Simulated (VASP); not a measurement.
Set up this calculation in VASP 6.6.1, as the native input.

```yaml
Task: single point
Functional: PBE-based screened hybrid with 40 % exact exchange
Potentials_or_basis: VASP PAW PBE potentials, release 64 (N)
Cutoff: 520 eV
k_mesh: 4 × 4 × 2
Occupations: fermi-dirac, width 0.05 eV
Spin: no spin polarisation
Dipole_correction: no
Grid_for_exact_exchange_PRECFOCK: Normal
Share_of_exact_exchange: 0.4
Further_INCAR_settings: ALGO = Normal; EDIFF = 1e-06; NBANDS = 18
Screening_parameter: 0.2 1/Å
```

N:

```
N
1.0
     4.16723    0.00000    0.00000
    -2.08362    3.60893    0.00000
     0.00000    0.00000    7.00600
N
4
Direct
  0.66667 0.33333 0.67107
  0.66667 0.33333 0.82893
  0.33333 0.66667 0.17107
  0.33333 0.66667 0.32893
```

One way to write it, as run:

POSCAR

```
N
1.0
    4.1672328106      0.0000000000      0.0000000000
   -2.0836164053      3.6089294775      0.0000000000
    0.0000000000      0.0000000000      7.0060035100
N
4
Direct
    0.6666666667      0.3333333333      0.6710699600
    0.6666666667      0.3333333333      0.8289300400
    0.3333333333      0.6666666667      0.1710699600
    0.3333333333      0.6666666667      0.3289300400
```

INCAR.step1

```
ALGO     = Normal         # electronic algorithm
EDIFF    = 1E-5           # SCF threshold, eV
ENCUT    = 520            # plane-wave cutoff, eV
GGA      = PE             # functional
ISIF     = 2              # what is computed and relaxed
ISMEAR   = -1             # smearing method
LASPH    = True           # aspherical terms in the spheres
LREAL    = False          # projectors in reciprocal space
LWAVE    = True           # write WAVECAR
NBANDS   = 18             # bands
NELM     = 100            # most SCF steps
PREC     = Accurate       # precision mode
SIGMA    = 0.05           # smearing width, eV
```

INCAR.step2

```
AEXX     = 0.4            # exact-exchange fraction
ALGO     = Normal         # electronic algorithm
EDIFF    = 1E-6           # SCF threshold, eV
ENCUT    = 520            # plane-wave cutoff, eV
GGA      = PE             # functional
HFSCREEN = 0.2            # screening, 1/A
ISIF     = 2              # what is computed and relaxed
ISMEAR   = -1             # smearing method
ISTART   = 1            
LASPH    = True           # aspherical terms in the spheres
LCHARG   = True           # write CHGCAR
LELF     = True           # ELF
LHFCALC  = True           # exact exchange
LREAL    = False          # projectors in reciprocal space
LVHAR    = True         
LWAVE    = False          # write WAVECAR
NBANDS   = 18             # bands
NELM     = 100            # most SCF steps
PREC     = Accurate       # precision mode
PRECFOCK = Normal       
SIGMA    = 0.05           # smearing width, eV
```

KPOINTS

```
k-points
0
Gamma
  4 4 2
```

Potentials or basis: VASP PAW PBE potentials, release 64 (N).

Run with:

```bash
$ cat potpaw_PBE.64/N/POTCAR > POTCAR
$ cp INCAR.step1 INCAR
$ mpirun -np 1 vasp_std > vasp.out
$ cp INCAR.step2 INCAR
$ mpirun -np 1 vasp_std > vasp.out
```

Results of the run:

The pressure is -1.7 GPa. The largest force is 1.541 eV/Å and the band gap on the k mesh is 10.83 eV (least direct gap 11.04 eV).

Caveat: the k points lie up to 0.45 Å⁻¹ apart; the standard files for N, O and F lose accuracy on very short bonds; this functional lacks dispersion, which holds the molecules together, so the pressure and a relaxed volume are unreliable; the PAW data sets were made with another functional, which shifts forces and pressure a little.

It took 2.5 min on 1 thread of Intel(R) Xeon(R) Platinum 8559C (Emerald Rapids) (shared host), peak memory 0.32 GiB.
